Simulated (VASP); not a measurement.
Crystal: Ge3Pd.

```xyz
4
Lattice="4.1420 0.0000 0.0000 0.0000 4.1420 0.0000 0.0000 0.0000 4.1420" Properties=species:S:1:pos:R:3 pbc="T T T"
Pd    0.0258   -0.0172   -0.0699
Ge    2.0727    2.0556    0.0002
Ge    2.0688    0.0235    2.0670
Ge    0.0398    2.0440    2.0963
```

This cell differs from its parent crystal: atoms moved at random.

Base run:

```yaml
Program: VASP 6.6.1
Functional: PBE
Potentials_or_basis: VASP PAW PBE potentials, release 64 (Pd, Ge_d)
Cutoff: 520 eV
k_mesh: 7 × 7 × 7
Occupations: fermi-dirac, width 0.05 eV
Spin: no spin polarisation
```

Its results: band gap on the k mesh zero (bands 26 and 27 overlap by 1.55 eV); pressure 0.2 GPa; largest force 0.149 eV/Å.

Problem. The run is repeated on the same cell with these changes: functional from PBE to PBEsol. What comes out?

Solution. Band gap on the k mesh zero (bands 26 and 27 overlap by 1.55 eV); pressure -4.6 GPa; largest force 0.133 eV/Å.

PBEsol binds more tightly than PBE, so the same cell stands under less pressure.

Caveats: the cell stands under tension (at least some runs); the PAW data sets were made with another functional, which shifts forces and pressure a little (at least some runs).

Wall-clock times with 4 atoms in the input: PBE single point, 2.2 min on one MPI rank of Intel Xeon 6975P-C (Granite Rapids); PBEsol single point, 7.2 min on one MPI rank of AMD EPYC 7R43 (Zen 3). Launch command: `mpirun -np 1 vasp_std > vasp.out`. The times give a sense of scale, and aren't a controlled comparison. The hosts were shared, so the times are rough.
